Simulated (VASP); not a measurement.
Set up this calculation in VASP 6.6.1, as the native input.

| Quantity | Value |
| --- | --- |
| Task | single point |
| Functional | PBE |
| Potentials or basis | VASP PAW PBE potentials, release 64 (Lu, Zr_sv, O) |
| Cutoff | 600 eV |
| k mesh | 3 × 3 × 3 |
| Occupations | gaussian, width 0.15 eV |
| Spin | no spin polarisation |
| Dipole correction | no |
| Further INCAR settings | ALGO = Normal; EDIFF = 1e-06; NBANDS = 52 |

The structure of Lu2ZrO4 lies in POSCAR:

```
Lu2ZrO4
1.0
    7.0172200041     -0.0000000039      0.0000000000
   -3.5086099987      6.0770907894      0.0000000000
    0.0000000000      0.0000000000      3.9264363599
Lu Zr O
2 1 4
Direct
    0.3333333333      0.6666666667      0.5000000000
    0.6666666667      0.3333333333      0.5000000000
    0.0000000000      0.0000000000      0.0000000000
    0.5000000000      0.0000000000      0.5000000000
    0.0000000000      0.5000000000      0.5000000000
    0.5000000000      0.5000000000      0.5000000000
    0.0000000000      0.0000000000      0.5000000000
```

The cell was generated, and may not be a known phase.

The input as run:

INCAR

```
SYSTEM = Lu2ZrO4
ALGO = Normal ; EDIFF = 1E-6
ENCUT = 600 ; GGA = PE
GGA_COMPAT = .FALSE. ; ISIF = 2
ISMEAR = 0 ; LASPH = .TRUE.
LCHARG = .TRUE. ; LELF = .TRUE.
LREAL = .FALSE. ; LVHAR = .TRUE.
LWAVE = .FALSE. ; NBANDS = 52
NELM = 120 ; PREC = Accurate
SIGMA = 0.15
```

KPOINTS

```
k-points
0
G
  3 3 3
  0 0 0
```

Potentials or basis: VASP PAW PBE potentials, release 64 (Lu, Zr_sv, O).

The run is started by

```bash
$ cat potpaw_PBE.64/Lu/POTCAR potpaw_PBE.64/Zr_sv/POTCAR potpaw_PBE.64/O/POTCAR > POTCAR
$ mpirun -np 1 vasp_std > vasp.out
```

It gave:

```yaml
Pressure: 0.8 GPa
Band_gap_on_the_k_mesh: zero (bands 43 and 44 overlap by 0.55 eV)
```

Caveat: the k points lie up to 0.53 Å⁻¹ apart, too coarse for converged energies and pressures of a metal; spin-orbit coupling is left out, which moves the levels of the heavy elements.

Wall time 120 s on 1 thread of Intel(R) Xeon(R) Processor (Emerald Rapids) (shared host), peak memory 0.35 GiB.
